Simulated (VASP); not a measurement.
Input of a VASP 6.6.1 run:

The input INCAR:

```
PREC     = Accurate       # precision mode
ENCUT    = 600            # plane-wave cutoff, eV
EDIFF    = 1E-6           # SCF threshold, eV
ISMEAR   = 0              # smearing method
SIGMA    = 0.2            # smearing width, eV
LREAL    = False          # projectors in reciprocal space
LASPH    = True           # aspherical terms in the spheres
NELM     = 120            # most SCF steps
ALGO     = Normal         # electronic algorithm
ISIF     = 2              # what is computed and relaxed
LWAVE    = False          # write WAVECAR
LCHARG   = True           # write CHGCAR
GGA      = PE             # functional
LELF     = True           # ELF
LVHAR    = True         
NBANDS   = 36             # bands
GGA_COMPAT= False
```

Contents of KPOINTS:

```
regular mesh
0
Gamma
  4 4 4
```

The input POSCAR:

```
SiF7
1.0
    0.0000000000      3.3130667004      3.3130667004
    3.3130667004      0.0000000000      3.3130667004
    3.3130667004      3.3130667004      0.0000000000
Si F
1 7
Direct
    0.0000000000      0.0000000000      0.0000000000
    0.5000000000      0.5000000000      0.5000000000
    0.5000000000      0.0000000000      0.0000000000
    0.5000000000      0.0000000000      0.5000000000
    0.0000000000      0.5000000000      0.5000000000
    0.0000000000      0.5000000000      0.0000000000
    0.5000000000      0.5000000000      0.0000000000
    0.0000000000      0.0000000000      0.5000000000
```

Potentials or basis: VASP PAW PBE potentials, release 64 (Si, F).

Command:

```sh
$ cat potpaw_PBE.64/Si/POTCAR potpaw_PBE.64/F/POTCAR > POTCAR
$ mpirun -np 1 vasp_std > vasp.out
```

Problem. What does it give for the pressure?

Solution. -0.5 GPa.

Problem. What does it give for the band gap on the k mesh?

Solution. Zero (an odd number of electrons rules out a gap without spin polarisation).

Caveat: the k points lie up to 0.41 Å⁻¹ apart, too coarse for converged energies and pressures of a metal; an odd number of electrons without spin polarisation forces a metal; a magnetic or distorted state may lie lower.

Cost: the PBE single point behind this (8 atoms in its input) took 38 s of wall time on one MPI rank of Intel Xeon 8481C. The host was shared with other jobs, which can slow a run.
